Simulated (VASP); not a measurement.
# Hf4Si4HO16 (a cell with a defect) in VASP: further runs, part 2 of 2

VASP 6.6.1. The steps go on from the part before.

## (3) Single point, PBE, collinear spin

File INCAR:

```
SYSTEM = Hf4Si4HO16
ALGO = Normal
EDIFF = 1E-6
ENCUT = 520
GGA = PE
GGA_COMPAT = .FALSE.
ISIF = 2
ISMEAR = -1
ISPIN = 2
LASPH = .TRUE.
LCHARG = .FALSE.
LMAXMIX = 4
LORBIT = 11
LREAL = .FALSE.
LWAVE = .FALSE.
MAGMOM = 0 0 0.03 0 0 0 0 0 0.01 0 0 0.02 0 0.01 0.11 0.01 0.01 0 0 0.02 0.01 0 0.01 0.1 0.54
NBANDS = 98
NELM = 200
NUPDOWN = 1.0
PREC = Accurate
SIGMA = 0.01
```

File KPOINTS:

```
k-points
0
G
  1 1 1
  0 0 0
```

File POSCAR:

```
Hf4Si4HO16
1.0
    6.6465279200      0.0000000000      0.0000000000
    0.0000000000      6.6465279200      0.0000000000
    0.0000000000      0.0000000000      6.0147349600
Hf Si O H
4 4 16 1
Direct
    0.0064506115     -0.0108459458      0.0005616801
    0.4886475844      0.5068422911      0.4986458110
   -0.0132950974      0.4872454819      0.2496345126
    0.5050250277      0.0053970441      0.7496099883
   -0.0083423790      0.4921471237      0.7496371237
    0.5009040789      0.0012782195      0.2496005351
    0.0089135832     -0.0103897885      0.5009195141
    0.4890515763      0.5092315120     -0.0017257258
    0.0030733633      0.8030773413      0.3261348984
    0.4986430895      0.3137885626      0.8353885352
    0.1824879200      0.4924450889      0.5810122923
    0.6926933859     -0.0023764185      0.0797268873
    0.3170643386     -0.0046770199      0.0725353838
    0.8043826450      0.4907972602      0.5740440032
    0.0387499600      0.1772418165      0.3297272732
    0.4895877645      0.6908386445      0.8171189339
    0.3025199556      0.5035148025      0.1730675724
    0.8134624080     -0.0006923937      0.6637943188
   -0.0080666262      0.6830044136      0.9182228021
    0.4972204071      0.1930672964      0.4194782649
   -0.0097171890      0.3048931348      0.9252451701
    0.4949916610      0.8174431071      0.4266600865
    0.1904994695     -0.0099131272      0.6820796465
    0.6767170597      0.5389065201      0.1694373959
    0.7665904902      0.2668233265      0.2500978892
```

Potentials or basis: VASP PAW PBE potentials, release 64 (Hf_pv, Si, O, H).

Run with:

```sh
cat potpaw_PBE.64/Hf_pv/POTCAR potpaw_PBE.64/Si/POTCAR potpaw_PBE.64/O/POTCAR potpaw_PBE.64/H/POTCAR > POTCAR
mpirun -np 1 vasp_gam > vasp.out
```

OUTCAR:

```text
SYSTEM = Hf4Si4HO16
   EDIFF = 1E-6
   ENCUT = 520
   GGA = PE
   ISIF = 2
   ISMEAR = -1
   ISPIN = 2
   LASPH = .TRUE.
   LORBIT = 11
   LREAL = .FALSE.
   NELM = 200
   NUPDOWN = 1.0
   PREC = Accurate

 ion  position               nearest neighbor table
   1  0.006  0.989  0.001-  19 2.10  13 2.11  12 2.14  21 2.15  23 2.27   9 2.32  15 2.35  18 2.40
                             7 3.01   7 3.01   3 3.64   4 3.64   3 3.66   4 3.66
   2  0.489  0.507  0.499-  11 2.10  22 2.11  20 2.14  14 2.15  16 2.27  17 2.32  24 2.35  10 2.40
                             8 3.01   8 3.01   3 3.64   4 3.64   3 3.66   4 3.66
   3  0.987  0.487  0.250-  25 2.07  24 2.14  15 2.14  17 2.15   9 2.15  14 2.30  21 2.30  11 2.38
                            19 2.38   5 3.01   5 3.01   2 3.64   1 3.64   1 3.66   2 3.66
   4  0.505  0.005  0.750-  10 2.11  18 2.11  23 2.13  16 2.13  13 2.31  22 2.31  12 2.35  20 2.35
                             6 3.01   6 3.01   2 3.64   1 3.64   1 3.66   2 3.66
   5  0.992  0.492  0.750-  19 1.62  11 1.62  21 1.63  14 1.63   3 3.01   3 3.01
   6  0.501  0.001  0.250-  22 1.62  13 1.62  12 1.63  20 1.63   4 3.01   4 3.01
   7  0.009  0.990  0.501-   9 1.63  23 1.63  18 1.63  15 1.63   1 3.01   1 3.01
   8  0.489  0.509  0.998-  17 1.63  16 1.63  10 1.63  24 1.63   2 3.01   2 3.01
   9  0.003  0.803  0.326-   7 1.63   3 2.15   1 2.32
  10  0.499  0.314  0.835-   8 1.63   4 2.11   2 2.40
  11  0.182  0.492  0.581-   5 1.62   2 2.10   3 2.38
  12  0.693  0.998  0.080-   6 1.63   1 2.14   4 2.35
  13  0.317  0.995  0.073-   6 1.62   1 2.11   4 2.31
  14  0.804  0.491  0.574-   5 1.63   2 2.15   3 2.30
[... 8 lines left out ...]
  23  0.190  0.990  0.682-   7 1.63   4 2.13   1 2.27
  24  0.677  0.539  0.169-   8 1.63   3 2.14   2 2.35
  25  0.767  0.267  0.250-   3 2.07

  LATTYP: Found a simple tetragonal cell.
 ALAT       =     6.6465279200
 C/A-ratio  =     0.9049439094

  Lattice vectors:

 A1 = (   6.6465279200,   0.0000000000,   0.0000000000)
 A2 = (   0.0000000000,   6.6465279200,   0.0000000000)
 A3 = (   0.0000000000,   0.0000000000,   6.0147349600)

Analysis of symmetry for initial positions (statically):
[... 310 lines left out ...]
 spin component 2

 k-point     1 :       0.0000    0.0000    0.0000
  band No.  band energies     occupation
      1     -26.5732      1.00000
      2     -26.5720      1.00000
      3     -26.5351      1.00000
      4     -26.5251      1.00000
      5     -26.5083      1.00000
      6     -26.5076      1.00000
[... 80 lines left out ...]
     87       9.4954      0.00000
     88       9.7107      0.00000
 [bands above 88 left out]

------------------------ aborting loop because EDIFF is reached ----------------------------------------

  FORCE on cell =-STRESS in cart. coord.  units (eV):
  Direction    XX          YY          ZZ          XY          YZ          ZX
  --------------------------------------------------------------------------------------
  -------------------------------------------------------------------------------------
  Total       -3.9304693     -3.9287194      8.3906492     -1.7930418     -1.1659921      1.1742378
  in kB      -23.7000265    -23.6894749     50.5941128    -10.8117212     -7.0307238      7.0804435
  external PRESSURE =       1.0682038 kB  Pullay stress =       0.0000000 kB

 VOLUME and BASIS-vectors are now :
 -----------------------------------------------------------------------------
  energy-cutoff  :      520.00
  volume of cell :      265.71
      direct lattice vectors                 reciprocal lattice vectors
     6.646527920  0.000000000  0.000000000     0.150454495  0.000000000  0.000000000
     0.000000000  6.646527920  0.000000000     0.000000000  0.150454495  0.000000000
     0.000000000  0.000000000  6.014734960     0.000000000  0.000000000  0.166258365

 POSITION                                       TOTAL-FORCE (eV/Angst)
 -----------------------------------------------------------------------------------
      0.04287      6.57444      0.00338         0.016646     -0.015731     -0.006347
      3.24781      3.36874      2.99922        -0.016754      0.014989      0.005844
      6.55816      3.23849      1.50149         0.008925      0.007173     -0.000347
      3.35666      0.03587      4.50871        -0.016961     -0.018236     -0.000502
      6.59108      3.27107      4.50887         0.000379      0.002341     -0.000590
      3.32927      0.00850      1.50128         0.014278      0.015748     -0.001084
[... 17 lines left out ...]
      4.49782      3.58186      1.01912         0.145035     -0.047225      0.124605
      5.09517      1.77345      1.50427         0.006060      0.006184     -0.000381
 -----------------------------------------------------------------------------------
    total drift:                               -0.000263      0.000018     -0.000251

  FREE ENERGIE OF THE ION-ELECTRON SYSTEM (eV)
  ---------------------------------------------------
  free  energy   TOTEN  =      -214.6785958840 eV

  energy  without entropy=     -214.6785958840  energy(sigma->0) =     -214.67859588

 total charge

# of ion       s       p       d       tot
------------------------------------------
    1        0.258   6.586   1.286   8.131
    2        0.258   6.586   1.286   8.130
    3        0.258   6.572   1.307   8.137
    4        0.259   6.587   1.286   8.133
    5        0.649   1.017   0.000   1.667
    6        0.650   1.019   0.000   1.669
[... 17 lines left out ...]
   24        1.555   3.599   0.000   5.154
   25        0.442   0.010   0.000   0.451
--------------------------------------------------
tot         28.845  88.303   5.165 122.313

 magnetization (x)

# of ion       s       p       d       tot
------------------------------------------
    1       -0.000  -0.001  -0.001  -0.002
    2       -0.000  -0.001  -0.001  -0.002
    3        0.003   0.010   0.053   0.066
    4        0.001  -0.000   0.003   0.004
    5        0.001  -0.000   0.000   0.000
    6       -0.000  -0.000   0.000  -0.001
[... 17 lines left out ...]
   24        0.007   0.094   0.000   0.101
   25        0.298   0.002   0.000   0.300
--------------------------------------------------
tot          0.334   0.269   0.054   0.657
```

OSZICAR:

```text
N       E                     dE             d eps       ncg     rms          rms(c)
DAV:   1     0.138730601624E+04    0.13873E+04   -0.98871E+04   408   0.161E+03
DAV:   2    -0.143301805887E+03   -0.15306E+04   -0.14771E+04   516   0.410E+02
DAV:   3    -0.248003204857E+03   -0.10470E+03   -0.10406E+03   464   0.104E+02
DAV:   4    -0.249816909965E+03   -0.18137E+01   -0.18089E+01   488   0.151E+01
DAV:   5    -0.249844437848E+03   -0.27528E-01   -0.27486E-01   480   0.180E+00    0.976E+01
DAV:   6    -0.214107371617E+03    0.35737E+02   -0.15162E+02   472   0.388E+01    0.828E+01
DAV:   7    -0.214638211176E+03   -0.53084E+00   -0.95543E+00   460   0.980E+00    0.590E+01
DAV:   8    -0.214775307252E+03   -0.13710E+00   -0.25037E+00   440   0.586E+00    0.190E+01
DAV:   9    -0.214678066817E+03    0.97240E-01   -0.79123E-01   432   0.308E+00    0.291E+00
DAV:  10    -0.214677897398E+03    0.16942E-03   -0.38048E-02   488   0.628E-01    0.196E+00
DAV:  11    -0.214678333121E+03   -0.43572E-03   -0.72590E-03   440   0.332E-01    0.234E-01
DAV:  12    -0.214678454802E+03   -0.12168E-03   -0.99184E-04   440   0.121E-01    0.117E-01
DAV:  13    -0.214678541993E+03   -0.87191E-04   -0.13500E-04   480   0.436E-02    0.127E-01
DAV:  14    -0.214678588116E+03   -0.46123E-04   -0.71327E-05   440   0.332E-02    0.150E-02
DAV:  15    -0.214678593907E+03   -0.57911E-05   -0.96103E-06   448   0.124E-02    0.161E-02
DAV:  16    -0.214678595376E+03   -0.14685E-05   -0.20946E-06   296   0.589E-03    0.106E-02
DAV:  17    -0.214678595884E+03   -0.50811E-06   -0.68695E-07   224   0.310E-03
   1 F= -.21467860E+03 E0= -.21467860E+03  d E =-.469650E-15  mag=     1.0000
```

Wall time 2 min (1 thread of Intel Xeon 8481C, shared host); peak memory 0.43 GiB.

What came out:

```yaml
Free_energy: -214.6786 eV
Pressure: 0.1 GPa
Largest_force: 0.197 eV/Å
Net_moment: 1.00 μB per cell
Site_moments: Hf -0.00, +0.07, +0.00 (each value once); Si +0.00, -0.00 (each value once); O +0.01, -0.00, +0.00, +0.02, +0.10 (each value once); H +0.30 μB
Valence_electrons_inside_the_program's_atomic_spheres: Hf 8.13, 8.14 (each value once); Si 1.67; O 5.17, 5.16, 5.18, 5.15 (each value once); H 0.45
```

Forces in eV/Å, atoms in the order of the input:
```
Hf   0.017 -0.016 -0.006
Hf  -0.017  0.015  0.006
Hf   0.009  0.007  0.000
Hf  -0.017 -0.018 -0.001
Si   0.000  0.002 -0.001
Si   0.014  0.016 -0.001
Si  -0.005  0.001  0.003
Si   0.001 -0.003 -0.002
O   -0.010 -0.128 -0.123
O    0.007 -0.155 -0.109
O    0.157  0.008 -0.114
O    0.136  0.005 -0.104
O   -0.141 -0.004 -0.119
O   -0.126  0.001 -0.130
O   -0.049  0.144 -0.125
O    0.013  0.134 -0.132
O   -0.125 -0.009  0.123
O   -0.158  0.005  0.109
O    0.008  0.157  0.114
O    0.004  0.138  0.103
O    0.001 -0.126  0.129
O   -0.004 -0.143  0.121
O    0.133  0.011  0.133
O    0.145 -0.047  0.125
H    0.006  0.006  0.000
```

Caveat: the k points lie up to 1.04 Å⁻¹ apart, too coarse for converged energies, forces and pressures; the total moment is fixed, so each spin has its own Fermi level and the state may be an excited one.
